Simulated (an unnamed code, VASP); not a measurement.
# Zn3BH3 in VASP and in the unnamed code

```
Zn B H
1.0
     3.00512    0.00000    0.00000
    -1.50256    2.60251    0.00000
     0.00000    0.00000    9.95270
Zn B H
3 1 3
Cartesian
  0.0000 1.7350 2.0299
  0.0000 1.7350 7.9228
  0.0000 1.7350 4.9764
  0.0000 1.7350 0.0000
  1.5026 0.8675 7.1137
  1.5026 0.8675 2.8390
  0.0000 0.0000 4.9764
```

Alike in both runs: functional PBE; k mesh 6 × 6 × 4; occupations gaussian, width 0.1 eV; no spin polarisation.

The unnamed code relaxed the structure, and its values are those at the end. VASP's run is a single point on that final structure, the one shown.

|  | VASP | unnamed code |
| --- | --- | --- |
| version | VASP 6.6.1 | unnamed code |
| potentials or method | VASP PAW PBE potentials, release 64 (Zn, B, H) | scalar-relativistic, plane waves, PAW |
| plane-wave cutoff (eV) | 500 | 420 |
| valence electrons in the cell | 42 | 42 |

```csv
,VASP,unnamed code,unnamed code less VASP
gap on the k mesh at the Fermi level (eV),none,none,-
pressure (GPa),0.1,0.0,-0.12
rms of the force components (eV/Å),0.004,0.001,-0.0024
```

A gap of «none» marks a metal or a gap that the smearing closes.

The k mesh is coarse, so the values compare programs but aren't converged.

Run times:

|  | VASP | unnamed code |
| --- | --- | --- |
| wall time | not given | 69 s |
| run on | 1 core | 1 thread |
| processor | Intel Xeon 8259CL | Intel Xeon Platinum 8581C (Emerald Rapids) |
| launch command | `mpirun -np 1 vasp_std > vasp.out` | `dft run input.yaml --threads 1 --pin off --max-ram 2560MiB --backend cpu --events-out ev --progress --plain --runs-dir out` |

Each run was timed once on a shared host, so it is rough. The unnamed code's time covers its whole relaxation, of 19 steps. The unnamed code was a development build.
